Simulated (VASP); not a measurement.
Wanted: the native input for a VASP 6.6.1 run.

| Item | Value |
| --- | --- |
| Task | single point |
| Functional | PBEsol |
| Dispersion | D3(BJ) |
| Potentials or basis | VASP PAW PBE potentials, release 64 (W_sv, S) |
| Cutoff | 520 eV |
| k mesh | 12 × 12 × 4 |
| Occupations | gaussian, width 0.05 eV |
| Spin | no spin polarisation |
| Dipole correction | no |
| Further INCAR settings | ALGO = Normal; EDIFF = 1e-07; NBANDS = 35 |

The structure of WS2 lies in POSCAR:

```
WS2
1.0
    3.1147273971      0.0000000000      0.0000000000
   -1.5573636985      2.6974330517      0.0303461218
    0.0000000000      0.1324377750     11.7722466704
W S
2 4
Direct
    0.3333333333      0.6666666667      0.2500000000
    0.6666666667      0.3333333333      0.7500000000
    0.3333333333      0.6666666667      0.6164531912
    0.6666666667      0.3333333333      0.1164531912
    0.3333333333      0.6666666667      0.8835468088
    0.6666666667      0.3333333333      0.3835468088
```

This cell differs from its parent crystal: strain +0.0225 x Voigt [0, 0, 0, 1, 0, 0].

The input as run:

INCAR

```
PREC     = Accurate       # precision mode
ENCUT    = 520            # plane-wave cutoff, eV
EDIFF    = 1E-7           # SCF threshold, eV
ISMEAR   = 0              # smearing method
SIGMA    = 0.05           # smearing width, eV
LREAL    = False          # projectors in reciprocal space
LASPH    = True           # aspherical terms in the spheres
NELM     = 60             # most SCF steps
ALGO     = Normal         # electronic algorithm
ISIF     = 2              # what is computed and relaxed
LWAVE    = False          # write WAVECAR
LCHARG   = False          # write CHGCAR
GGA      = PS             # functional
IVDW     = 12             # dispersion correction
NBANDS   = 35             # bands
```

KPOINTS

```
regular mesh
0
Gamma
  12 12 4
```

Potentials or basis: VASP PAW PBE potentials, release 64 (W_sv, S).

Run with:

```console
$ cat potpaw_PBE.64/W_sv/POTCAR potpaw_PBE.64/S/POTCAR > POTCAR
$ mpirun -np 1 vasp_std > vasp.out
```

Results of the run:

| Item | Value |
| --- | --- |
| Pressure | 0.3 GPa |
| Largest force | 0.367 eV/Å |
| Band gap on the k mesh | 0.68 eV (least direct gap 1.92 eV) |
| Dispersion energy per atom | -0.416 eV |

Caveat: the cell differs from its parent crystal (strain +0.0225 x Voigt [0, 0, 0, 1, 0, 0]); the PAW data sets were made with another functional, which shifts forces and pressure a little; spin-orbit coupling is left out, which moves the levels of the heavy elements.

It took 13 min on 1 thread of Intel Xeon 8481C, with other jobs on the host, peak memory 0.55 GiB.
